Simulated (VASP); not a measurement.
Wanted: the native input for a VASP 6.6.1 run.

```
Task                   : single point
Functional             : PBE
Potentials or basis    : VASP PAW PBE potentials, release 64 (Al, N)
Cutoff                 : 520 eV
k mesh                 : 5 × 6 × 1
Occupations            : gaussian, width 0.05 eV
Spin                   : no spin polarisation
Dipole correction      : yes
Further INCAR settings : LREAL = Auto; ALGO = Normal; EDIFF = 1e-06; NBANDS = 52
```

The structure of Al4N5 lies in POSCAR:

```
Al4N5
1.0
    6.2595366887      0.0000000000      0.0000000000
    0.0000000000      5.0173032419      0.0000000000
    0.0000000000      0.0000000000     20.1620320362
Al N
8 10
Direct
    0.0000000000      0.9982714950      0.1983927013
    0.5000000000      0.9982714950      0.1983927013
    0.2500000000      0.4982714950      0.2432039732
    0.7500000000      0.4982714950      0.2432039732
    0.2500000000      0.9915197249      0.3381855719
    0.7500000000      0.9915197249      0.3381855719
    0.0000000000      0.4624332456      0.3657061888
    0.5000000000      0.4624332456      0.3657061888
    0.0000000000      0.6167285050      0.1983927013
    0.5000000000      0.6167285050      0.1983927013
    0.2500000000      0.1167285050      0.2432039732
    0.7500000000      0.1167285050      0.2432039732
    0.2500000000      0.6143669383      0.3369672669
    0.7500000000      0.6143669383      0.3369672669
    0.0000000000      0.1112303967      0.3750629908
    0.5000000000      0.1112303967      0.3750629908
    0.0000000000      0.6112303967      0.4730572961
    0.0000000000      0.6112303967      0.5277988652
```

These files were run (other wordings do the same):

INCAR

```
SYSTEM = Al4N5
  PREC = Accurate
  ENCUT = 520
  EDIFF = 1E-6
  ISMEAR = 0
  SIGMA = 0.05
  LREAL = Auto
  LASPH = .True.
  NELM = 100
  ALGO = Normal
  ISIF = 2
  LWAVE = .False.
  LCHARG = .True.
  LDIPOL = .True.
  IDIPOL = 3
  DIPOL = 0.5 0.5 0.311
  GGA = PE
  LELF = .True.
  LVHAR = .True.
  LVACPOTAV = .True.
  NBANDS = 52
```

KPOINTS

```
Automatic mesh
0
Gamma
  5 6 1
  0 0 0
```

Potentials or basis: VASP PAW PBE potentials, release 64 (Al, N).

Launch:

```console
$ cat potpaw_PBE.64/Al/POTCAR potpaw_PBE.64/N/POTCAR > POTCAR
$ mpirun -np 1 vasp_std > vasp.out
```

Results of the run:

The largest force is 2.827 eV/Å. The band gap on the k mesh is 1.48 eV (least direct gap 1.50 eV).

Caveat: the standard files for N, O and F lose accuracy on very short bonds.

It took 8.5 min on 1 thread of Intel(R) Xeon(R) 6975P-C (Granite Rapids), on a shared host, peak memory 0.69 GiB.
